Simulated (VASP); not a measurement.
# ZrO2 (Baddeleyite) (Pca2_1) in VASP: settings compared, part 2 of 2

VASP 6.6.1.

### Step 3. Electric field gradients, r2SCAN

Input file POSCAR:

```
ZrO2
1.0
    5.2600000000      0.0000000000      0.0000000000
    0.0000000000      5.0680000000      0.0000000000
    0.0000000000      0.0000000000      5.0770000000
Zr O
4 8
Direct
    0.9689844297      0.7329411208      0.7535329873
    0.0310155703      0.2670588792      0.2535329873
    0.4689844297      0.2670588792      0.7535329873
    0.5310155703      0.7329411208      0.2535329873
    0.6314817760      0.9287037618      0.8894076373
    0.3685182240      0.0712962382      0.3894076373
    0.1314817760      0.0712962382      0.8894076373
    0.8685182240      0.9287037618      0.3894076373
    0.7671679258      0.4609641840      0.0010593755
    0.2328320742      0.5390358160      0.5010593755
    0.2671679258      0.5390358160      0.0010593755
    0.7328320742      0.4609641840      0.5010593755
```

Input file INCAR.step1:

```
PREC = Accurate
ENCUT = 520
ISMEAR = -1
SIGMA = 0.02
LREAL = F
LASPH = T
NELM = 100
NBANDS = 60
GGA = PE
ALGO = Normal
EDIFF = 1E-4
LWAVE = T
LCHARG = F
```

Input file INCAR.step2:

```
PREC = Accurate
ENCUT = 520
EDIFF = 1E-8
ISMEAR = -1
SIGMA = 0.02
LREAL = F
LASPH = T
NELM = 100
ALGO = Normal
ISIF = 2
LWAVE = F
LCHARG = F
METAGGA = R2SCAN
LMIXTAU = T
LEFG = T
NBANDS = 60
ISTART = 1
```

Input file KPOINTS:

```
regular mesh
0
Gamma
  4 5 5
```

Potentials or basis: VASP PAW PBE potentials, release 64 (Zr_sv, O).

Run with:

```console
$ cat potpaw_PBE.64/Zr_sv/POTCAR potpaw_PBE.64/O/POTCAR > POTCAR
$ cp INCAR.step1 INCAR
$ mpirun -np 1 vasp_std > vasp.out
$ cp INCAR.step2 INCAR
$ mpirun -np 1 vasp_std > vasp.out
```

OUTCAR:

```text
PREC = Accurate
   ENCUT = 520
   EDIFF = 1E-8
   ISMEAR = -1
   LREAL = F
   LASPH = T
   NELM = 100
   ISIF = 2
   METAGGA = R2SCAN
   ISTART = 1

 ion  position               nearest neighbor table
   1  0.969  0.733  0.754-   7 2.04  10 2.13   9 2.15   5 2.15   8 2.16  11 2.24  12 2.26   4 3.43
                             4 3.43   2 3.48   2 3.48   3 3.53   3 3.53   2 3.73   2 3.73   3 3.77
   2  0.031  0.267  0.254-   8 2.04   9 2.13  10 2.15   6 2.15   7 2.16  12 2.24  11 2.26   3 3.43
                             3 3.43   1 3.48   1 3.48   4 3.53   4 3.53   1 3.73   1 3.73   4 3.77
   3  0.469  0.267  0.754-   5 2.04  12 2.13  11 2.15   7 2.15   6 2.16   9 2.24  10 2.26   2 3.43
                             2 3.43   4 3.48   4 3.48   1 3.53   1 3.53   4 3.73   4 3.73   1 3.77
   4  0.531  0.733  0.254-   6 2.04  11 2.13  12 2.15   8 2.15   5 2.16  10 2.24   9 2.26   1 3.43
                             1 3.43   3 3.48   3 3.48   2 3.53   2 3.53   3 3.73   3 3.73   2 3.77
   5  0.631  0.929  0.889-   3 2.04   1 2.15   4 2.16
   6  0.369  0.071  0.389-   4 2.04   2 2.15   3 2.16
   7  0.131  0.071  0.889-   1 2.04   3 2.15   2 2.16
   8  0.869  0.929  0.389-   2 2.04   4 2.15   1 2.16
   9  0.767  0.461  0.001-   2 2.13   1 2.15   3 2.24   4 2.26
  10  0.233  0.539  0.501-   1 2.13   2 2.15   4 2.24   3 2.26
  11  0.267  0.539  0.001-   4 2.13   3 2.15   1 2.24   2 2.26
  12  0.733  0.461  0.501-   3 2.13   4 2.15   2 2.24   1 2.26

  LATTYP: Found a simple orthorhombic cell.
 ALAT       =     5.0680000000
 B/A-ratio  =     1.0017758485
 C/A-ratio  =     1.0378847672

  Lattice vectors:

 A1 = (   0.0000000000,   5.0680000000,   0.0000000000)
 A2 = (   0.0000000000,   0.0000000000,   5.0770000000)
 A3 = (   5.2600000000,   0.0000000000,   0.0000000000)

Analysis of symmetry for initial positions (statically):
=====================================================================
 Subroutine PRICEL returns:
 Original cell was already a primitive cell.

 Routine SETGRP: Setting up the symmetry group for a
 simple orthorhombic supercell.

 Subroutine GETGRP returns: Found  4 space group operations
 (whereof  1 operations were pure point group operations)
 out of a pool of  8 trial point group operations.

[... 1736 lines left out ...]
      1.40530      2.73183      0.00538        -0.003312     -0.020397      0.025599
      3.85470      2.33617      2.54388         0.003312      0.020397      0.025599
 -----------------------------------------------------------------------------------
    total drift:                                0.000000      0.000000      0.001509

  FREE ENERGIE OF THE ION-ELECTRON SYSTEM (eV)
  ---------------------------------------------------
  free  energy   TOTEN  =      -183.8767060906 eV

  energy  without entropy=     -183.8767060906  energy(sigma->0) =     -183.87670609

 Electric field gradients (V/A^2)
---------------------------------------------------------------------
 ion       V_xx      V_yy      V_zz      V_xy      V_xz      V_yz
---------------------------------------------------------------------
   1      -4.018   -34.447    38.464     3.387     8.435   -21.349
   2      -4.018   -34.447    38.464     3.387    -8.435    21.349
   3      -4.018   -34.447    38.464    -3.387     8.435    21.349
   4      -4.018   -34.447    38.464    -3.387    -8.435   -21.349
   5      -8.978   -10.618    19.597   -12.957    -8.563    -4.364
   6      -8.978   -10.618    19.597   -12.957     8.563     4.364
   7      -8.978   -10.618    19.597    12.957    -8.563     4.364
   8      -8.978   -10.618    19.597    12.957     8.563    -4.364
   9       3.935     7.848   -11.783    15.106     5.514     4.473
  10       3.935     7.848   -11.783    15.106    -5.514    -4.473
  11       3.935     7.848   -11.783   -15.106     5.514    -4.473
  12       3.935     7.848   -11.783   -15.106    -5.514     4.473
---------------------------------------------------------------------

 Electric field gradients after diagonalization (V/A^2)
 (convention: |V_zz| > |V_xx| > |V_yy|)
----------------------------------------------------------------------
 ion       V_xx      V_yy      V_zz     asymmetry (V_yy - V_xx)/ V_zz
----------------------------------------------------------------------
   1     -41.062    -4.268    45.330       0.812
   2     -41.062    -4.268    45.330       0.812
   3     -41.062    -4.268    45.330       0.812
   4     -41.062    -4.268    45.330       0.812
   5      21.987     2.658   -24.645       0.784
   6      21.987     2.658   -24.645       0.784
   7      21.987     2.658   -24.645       0.784
   8      21.987     2.658   -24.645       0.784
   9     -13.534    -9.019    22.552       0.200
  10     -13.534    -9.019    22.552       0.200
  11     -13.534    -9.019    22.552       0.200
  12     -13.534    -9.019    22.552       0.200
----------------------------------------------------------------------

           NMR quadrupolar parameters

 Cq : quadrupolar parameter    Cq=e*Q*V_zz/h
 eta: asymmetry parameters     (V_yy - V_xx)/ V_zz
 Q  : nuclear electric quadrupole moment in mb (millibarn)
----------------------------------------------------------------------
 ion       Cq(MHz)       eta       Q (mb)
----------------------------------------------------------------------
   1       0.110       0.812       1.000
   2       0.110       0.812       1.000
   3       0.110       0.812       1.000
   4       0.110       0.812       1.000
   5      -0.060       0.784       1.000
   6      -0.060       0.784       1.000
   7      -0.060       0.784       1.000
   8      -0.060       0.784       1.000
   9       0.055       0.200       1.000
  10       0.055       0.200       1.000
  11       0.055       0.200       1.000
  12       0.055       0.200       1.000
----------------------------------------------------------------------
```

OUTCAR.step1:

```text
PREC = Accurate
   ENCUT = 520
   ISMEAR = -1
   LREAL = F
   LASPH = T
[... 1779 lines left out ...]
      4.03530      2.33617      0.00538        -0.004504     -0.007111     -0.003580
      1.22470      2.73183      2.54388         0.004504      0.007111     -0.003580
      1.40530      2.73183      0.00538        -0.004504      0.007111     -0.003580
      3.85470      2.33617      2.54388         0.004504     -0.007111     -0.003580
 -----------------------------------------------------------------------------------
    total drift:                                0.000000      0.000000     -0.007086

  FREE ENERGIE OF THE ION-ELECTRON SYSTEM (eV)
  ---------------------------------------------------
  free  energy   TOTEN  =      -114.7571103362 eV

  energy  without entropy=     -114.7571103362  energy(sigma->0) =     -114.75711034
```

OSZICAR.step1:

```text
N       E                     dE             d eps       ncg     rms          rms(c)
DAV:   1     0.935743966802E+03    0.93574E+03   -0.54357E+04  3248   0.165E+03
DAV:   2    -0.590965773404E+02   -0.99484E+03   -0.95602E+03  3904   0.462E+02
DAV:   3    -0.133215154833E+03   -0.74119E+02   -0.73710E+02  4304   0.120E+02
DAV:   4    -0.138545863494E+03   -0.53307E+01   -0.53257E+01  5152   0.254E+01
DAV:   5    -0.138787279761E+03   -0.24142E+00   -0.24140E+00  4136   0.420E+00    0.520E+01
DAV:   6    -0.114577655707E+03    0.24210E+02   -0.12405E+02  4128   0.504E+01    0.215E+01
DAV:   7    -0.114787770271E+03   -0.21011E+00   -0.89727E+00  4472   0.119E+01    0.127E+01
DAV:   8    -0.114768326871E+03    0.19443E-01   -0.97894E-01  3772   0.483E+00    0.124E+00
DAV:   9    -0.114754888252E+03    0.13439E-01   -0.21719E-01  4064   0.177E+00    0.809E-01
DAV:  10    -0.114756338053E+03   -0.14498E-02   -0.30639E-02  3816   0.951E-01    0.388E-01
DAV:  11    -0.114757079172E+03   -0.74112E-03   -0.30669E-03  4160   0.286E-01    0.613E-02
DAV:  12    -0.114757110336E+03   -0.31164E-04   -0.77023E-04  3216   0.123E-01
   1 F= -.11475711E+03 E0= -.11475711E+03  d E =-.150216E-12
```

Wall time 7.8 min (1 thread of Intel Xeon Platinum 8488C (Sapphire Rapids), shared host); peak memory 0.35 GiB.

Results:

```
Free energy            : -183.8767 eV
Pressure               : 2.3 GPa
Largest force          : 0.047 eV/Å
Band gap on the k mesh : 4.41 eV, indirect (least direct gap 4.58 eV)
```

Forces in eV/Å, atoms in the order of the input:
```
Zr   0.016 -0.018 -0.041
Zr  -0.016  0.018 -0.041
Zr   0.016  0.018 -0.041
Zr  -0.016 -0.018 -0.041
O    0.014 -0.018  0.015
O   -0.014  0.018  0.015
O    0.014  0.018  0.015
O   -0.014 -0.018  0.015
O   -0.003  0.020  0.026
O    0.003 -0.020  0.026
O   -0.003 -0.020  0.026
O    0.003  0.020  0.026
```

Levels at points of the mesh, in eV from the valence-band top:
| k point | band 46 | band 47 | band 48 | band 49 | band 50 | band 51 |
| --- | --- | --- | --- | --- | --- | --- |
| (0.00, 0.00, 0.00) | -0.27 | -0.11 | 0.00 | 4.95 | 4.97 | 5.14 |
| (0.50, 0.00, 0.00) | -0.68 | -0.42 | -0.42 | 5.11 | 5.11 | 5.42 |

Electric field gradients, principal values (V/Å²):
```tsv
atom	least	middle	greatest (by size)
1 Zr	-4.268	-41.062	45.330
2 Zr	-4.268	-41.062	45.330
3 Zr	-4.268	-41.062	45.330
4 Zr	-4.268	-41.062	45.330
5 O	2.658	21.987	-24.645
6 O	2.658	21.987	-24.645
7 O	2.658	21.987	-24.645
8 O	2.658	21.987	-24.645
9 O	-9.019	-13.534	22.552
10 O	-9.019	-13.534	22.552
11 O	-9.019	-13.534	22.552
12 O	-9.019	-13.534	22.552
```

Caveat: without QUAD_EFG the Cq values of the log hold for a quadrupole moment of 1 mb, not for the nuclei; the PAW data sets were made with another functional, which shifts forces and pressure a little. A k mesh can miss the band edges.
